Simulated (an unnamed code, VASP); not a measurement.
**One calculation of SnO, two programs**

```
Sn O
1.0
     3.93973    0.00000    0.00000
     0.00000    3.37629    0.00000
     0.00000    0.00000   22.82681
Sn O
4 4
Direct
  0.12895 0.25000 0.31382
  0.62895 0.75000 0.19714
  0.62895 0.91667 0.62325
  0.12895 0.41667 0.50657
  0.43105 0.75000 0.28463
  0.93105 0.25000 0.22632
  0.32684 0.41667 0.59406
  0.82684 0.91667 0.53576
```

Alike in both runs: task single point; functional PBE; dispersion D3(BJ); k mesh 7 × 8 × 1; occupations gaussian, width 0.05 eV; no spin polarisation.

```csv
,VASP,unnamed code
version,VASP 6.6.1,unnamed code
potentials or method,"VASP PAW PBE potentials, release 64 (Sn_d, O)","scalar-relativistic, plane waves, PAW"
plane-wave cutoff (eV),520,420
valence electrons in the cell,80,80
```

The unnamed code gave:

| Item | Value |
| --- | --- |
| gap on the k mesh at the Fermi level (eV) | 2.28 |
| least direct gap on the mesh (eV) | 2.44 |
| rms of the force components (eV/Å) | 0.016 |

Q: Estimate VASP's values.

A: gap on the k mesh at the Fermi level (eV): 2.26; least direct gap on the mesh (eV): 2.42; rms of the force components (eV/Å): 0.047.

Cost of the runs:

- unnamed code: 11 s of wall time on 2 threads of an Intel Xeon 6975P-C (Granite Rapids), started by `dft run input.yaml --threads 2 --pin off --max-ram 6144MiB --backend cpu --events-out ev --progress --plain --runs-dir out`.

Each run was timed once on a shared host, so it is rough. A run may also have computed things that aren't shown. The unnamed code was a development build. These times show the scale of the cost.
